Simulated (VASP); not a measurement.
# MgBi2Se4 (C2/m) in VASP: single point with PBEsol

Aim: the single point of MgBi2Se4 with PBEsol.

Program: VASP 6.6.1. These are calculated values, not measurements. Logs are shortened: lines on timing, memory, paths and dates and some standing lists are left out, and cuts for length are marked.

## (1) The cell of the first run

The structure is monoclinic, space group C2/m (No. 12). The conventional cell has a = 14.577 Å, b = 4.053 Å, c = 7.160 Å, α = 90.00°, β = 117.07°, γ = 90.00°. Within 3.6 Å of Mg (site symmetry 2/m) lie 6 Se at 2.74 to 2.77 Å and 2 Bi at 3.51 Å. Within 3.7 Å of Bi (site symmetry m) lie 6 Se at 2.84 to 3.05 Å and 1 Mg at 3.51 Å. Within 3.7 Å of Se (site symmetry m) lie 2 Mg at 2.74 Å and 3 Bi at 2.94 to 3.05 Å and 1 Se at 3.69 Å. Within 4.4 Å of Se (site symmetry m) lie 1 Mg at 2.77 Å and 3 Bi at 2.84 to 2.96 Å and 12 Se at 3.78 to 4.33 Å.

## (2) Single point, PBEsol

INCAR

```
  ALGO = Normal
  EDIFF = 1E-6
  ENCUT = 520
  GGA = PS
  ISIF = 2
  ISMEAR = -1
  LASPH = T
  LCHARG = F
  LREAL = F
  LWAVE = F
  NBANDS = 37
  NELM = 60
  PREC = Accurate
  SIGMA = 0.03
```

KPOINTS

```
k-points
0
Gamma
  6 6 4
```

POSCAR

```
MgBi2Se4
1.0
    7.2882137709     -2.0266540760     -0.0332781110
    7.2882137709      2.0266540760     -0.0332781110
   -3.2287908967      0.0000000000      6.3907338970
Mg Bi Se
1 2 4
Direct
    0.0000000000      0.0000000000      0.0000000000
    0.2697883710      0.2697883710      0.2826115097
    0.7302116290      0.7302116290      0.7173884903
    0.3791806329      0.3791806329      0.0238435893
    0.6208193671      0.6208193671      0.9761564107
    0.1113402706      0.1113402706      0.4330674669
    0.8886597294      0.8886597294      0.5669325331
```

Potentials or basis: VASP PAW PBE potentials, release 64 (Mg, Bi_d, Se).

Run with:

```console
> cat potpaw_PBE.64/Mg/POTCAR potpaw_PBE.64/Bi_d/POTCAR potpaw_PBE.64/Se/POTCAR > POTCAR
> mpirun -np 1 vasp_std > vasp.out
```

OUTCAR:

```text
EDIFF = 1E-6
   ENCUT = 520
   GGA = PS
   ISIF = 2
   ISMEAR = -1
   LASPH = T
   LREAL = F
   NELM = 60
   PREC = Accurate

 ion  position               nearest neighbor table
   1  0.000  0.000  0.000-   5 2.74   5 2.74   4 2.74   4 2.74   6 2.77   7 2.77   2 3.51   3 3.51

   2  0.270  0.270  0.283-   7 2.84   7 2.84   4 2.94   6 2.96   5 3.05   5 3.05   1 3.51
   3  0.730  0.730  0.717-   6 2.84   6 2.84   5 2.94   7 2.96   4 3.05   4 3.05   1 3.51
   4  0.379  0.379  0.024-   1 2.74   1 2.74   2 2.94   3 3.05   3 3.05
   5  0.621  0.621  0.976-   1 2.74   1 2.74   3 2.94   2 3.05   2 3.05
   6  0.111  0.111  0.433-   1 2.77   3 2.84   3 2.84   2 2.96
   7  0.889  0.889  0.567-   1 2.77   2 2.84   2 2.84   3 2.96

  LATTYP: Found a base centered monoclinic cell.
 ALAT       =    14.5765794894
 B/A-ratio  =     0.2780699104
 C/A-ratio  =     0.4912035619
 COS(beta)  =    -0.4550148469

  Lattice vectors:

 A1 = (   7.2882137709,  -2.0266540760,  -0.0332781110)
 A2 = (   7.2882137709,   2.0266540760,  -0.0332781110)
 A3 = (  -3.2287908967,   0.0000000000,   6.3907338970)

Analysis of symmetry for initial positions (statically):
=====================================================================
 Subroutine PRICEL returns:
 Original cell was already a primitive cell.

 Routine SETGRP: Setting up the symmetry group for a
 base centered monoclinic supercell.

 Subroutine GETGRP returns: Found  4 space group operations
 (whereof  4 operations were pure point group operations)
 out of a pool of  4 trial point group operations.

The static configuration has the point symmetry C_2h.

Analysis of symmetry for dynamics (positions and initial velocities):
=====================================================================
 Subroutine PRICEL returns:
 Original cell was already a primitive cell.

 Routine SETGRP: Setting up the symmetry group for a
 base centered monoclinic supercell.

 Subroutine GETGRP returns: Found  4 space group operations
 (whereof  4 operations were pure point group operations)
 out of a pool of  4 trial point group operations.

[... 93 lines left out ...]
   number of dos      NEDOS =    301   number of ions     NIONS =      7
   total plane-waves  NPLWV = 169344
   dimension x,y,z NGX =    56 NGY =   56 NGZ =   54
   dimension x,y,z NGXF=   112 NGYF=  112 NGZF=  108
   ions per type =               1   2   4
   NGX,Y,Z   is equivalent  to a cutoff of  12.31, 12.31, 12.54 a.u.
   NGXF,Y,Z  is equivalent  to a cutoff of  24.61, 24.61, 25.08 a.u.
 SYSTEM =  unknown system
   PREC   = accura    normal or accurate (medium, high low for compatibility)
   ISTART =      0    job   : 0-new  1-cont  2-samecut
   ICHARG =      2    charge: 1-file 2-atom 10-const
   ISPIN  =      1    spin polarized calculation?
   LNONCOLLINEAR =      F non collinear calculations
   LSORBIT =      F    spin-orbit coupling
   LASPH  =      T    aspherical Exc in radial PAW
   ENCUT  =  520.0 eV  38.22 Ry    6.18 a.u.  14.07 14.07 13.31*2*pi/ulx,y,z
   NELM   =     60;   NELMIN=  2; NELMDL= -5     # of ELM steps
   EDIFF  = 0.1E-05   stopping-criterion for ELM
   LREAL  =      F    real-space projection
[... 7 lines left out ...]
   TEBEG  =    0.0;   TEEND  =   0.0 temperature during run
   PSTRESS=    0.0 pullay stress
   NELECT =      56.0000    total number of electrons
   NUPDOWN=      -1.0000    fix difference up-down
   EMIN   =  10.00;   EMAX   =-10.00  energy-range for DOS
   EFERMI =   0.00;   METHOD = LEGACY
   ISMEAR =    -1;   SIGMA  =   0.03  broadening in eV -4-tet -1-fermi 0-gaus
   EFERMI_NEDOS =   21; number of points for ismear=-14 and -15
   IALGO  =     38    algorithm
   IMIX   =      4    mixing-type and parameters
     AMIX     =   0.40;   BMIX     =  1.00
     AMIX_MAG =   1.60;   BMIX_MAG =  1.00
  volume/ion in A,a.u.               =      26.91       181.58
  Fermi-wavevector in a.u.,A,eV,Ry     =   1.092642  2.064795 16.243551  1.193867
  Thomas-Fermi vector in A             =   2.228912
   LORBIT       =      0    0 simple, 1 ext, 2 COOP (PROOUT), +10 PAW based schemes
   GGA     = PS    functional components
   LHFCALC =     F    Hartree Fock is set to
   AEXX    =    0.0000 exact exchange contribution
   IVDW    =     0    specifies the selected vdW correction
   LEPSILON=     F    determine dielectric tensor
   LRPA    =     F    only Hartree local field effects (RPA)
 non-spin polarized calculation
  energy-cutoff  :      520.00
  volume of cell :      188.36
 maximum number of plane-waves:      5096
   NGX = 29   NGY = 29   NGZ = 27

 number of electron      56.0000005 magnetization

 Free energy of the ion-electron system (eV)
  ---------------------------------------------------
  ext. energy  EPLUGINS =         0.00000000
  ---------------------------------------------------
  free energy    TOTEN  =       -29.84146983 eV

  energy without entropy =      -29.84146979  energy(sigma->0) =      -29.84146981

 E-fermi :   4.3375     XC(G=0):  -9.4695

 val. band max:        3.9476816159   @ k =  -0.0000  -0.0000   0.5000
 cond. band min:       4.7187130770   @ k =   0.5000   0.5000  -0.0000
 fundamental gap:      0.7710314610
 Fermi energy:         4.3374938869

 k-point     1 :       0.0000    0.0000    0.0000
  band No.  band energies     occupation
      1     -18.8374      2.00000
      2     -18.8223      2.00000
      3     -18.8160      2.00000
      4     -18.8082      2.00000
      5     -18.8081      2.00000
      6     -18.8069      2.00000
[... 949 lines left out ...]
     36       9.3363      0.00000
     37      10.0897      0.00000

 [... further k-points ...]
[... 5 lines left out ...]
  --------------------------------------------------------------------------------------
  -------------------------------------------------------------------------------------
  Total        0.0085137      0.0406499      0.0190404      0.0000000      0.0000000      0.0009063
  in kB        0.0724190      0.3457737      0.1619603      0.0000000      0.0000000      0.0077093
  external PRESSURE =       0.1933843 kB  Pullay stress =       0.0000000 kB

 VOLUME and BASIS-vectors are now :
 -----------------------------------------------------------------------------
  energy-cutoff  :      520.00
  volume of cell :      188.36
      direct lattice vectors                 reciprocal lattice vectors
     7.288213771 -2.026654076 -0.033278111     0.068762543 -0.246712059  0.034740904
     7.288213771  2.026654076 -0.033278111     0.068762543  0.246712059  0.034740904
    -3.228790897  0.000000000  6.390733897     0.000716127  0.000000000  0.156838360

 POSITION                                       TOTAL-FORCE (eV/Angst)
 -----------------------------------------------------------------------------------
      0.00000      0.00000      0.00000        -0.000000      0.000000      0.000000
      3.02006      0.00000      1.78814        -0.001368      0.000000     -0.005717
      8.32758      0.00000      4.53604         0.001368      0.000000      0.005717
      5.45011      0.00000      0.12714         0.016871      0.000000      0.000949
      5.89752      0.00000      6.19704        -0.016871      0.000000     -0.000949
      0.22466      0.00000      2.76021        -0.010926      0.000000     -0.013510
     11.12298      0.00000      3.56397         0.010926      0.000000      0.013510
 -----------------------------------------------------------------------------------
    total drift:                                0.000000     -0.000000     -0.000000

  FREE ENERGIE OF THE ION-ELECTRON SYSTEM (eV)
  ---------------------------------------------------
  free  energy   TOTEN  =       -29.8414698289 eV

  energy  without entropy=      -29.8414697925  energy(sigma->0) =      -29.84146981
```

Wall time 17 min (1 thread of AMD EPYC 7R43 (Zen 3), shared host); peak memory 0.57 GiB.

What came out:

* Free energy: -29.8415 eV
* Pressure: 0.0 GPa
* Largest force: 0.017 eV/Å
* Band gap on the k mesh: 0.77 eV (least direct gap 0.98 eV)

Forces on the atoms (eV/Å):
```
Mg   0.000  0.000  0.000
Bi  -0.001  0.000 -0.006
Bi   0.001  0.000  0.006
Se   0.017  0.000  0.001
Se  -0.017  0.000 -0.001
Se  -0.011  0.000 -0.014
Se   0.011  0.000  0.014
```

Levels at points of the mesh, in eV from the valence-band top:
```tsv
k point	band 24	band 25	band 26	band 27	band 28	band 29	band 30	band 31	band 32	band 33
(0.00, 0.00, 0.00)	-1.36	-1.15	-1.02	-0.96	-0.90	1.41	2.06	2.58	2.62	2.85
(0.50, 0.00, 0.00)	-2.06	-1.32	-1.13	-0.72	-0.56	2.07	2.23	3.01	3.17	3.66
(0.50, 0.50, 0.00)	-0.94	-0.85	-0.67	-0.61	-0.20	0.77	1.71	2.27	2.31	2.73
(0.00, 0.00, 0.50)	-0.96	-0.95	-0.80	-0.42	0.00	1.38	1.60	2.83	2.86	2.90
(0.50, 0.00, 0.50)	-2.15	-1.49	-1.26	-0.97	-0.60	1.54	1.75	2.65	2.78	3.33
(0.50, 0.50, 0.50)	-1.96	-1.26	-1.16	-0.94	-0.80	2.39	2.40	3.12	3.20	3.43
```

Caveat: the PAW data sets were made with another functional, which shifts forces and pressure a little; spin-orbit coupling is left out, which moves the levels of the heavy elements. A k mesh can miss the band edges.
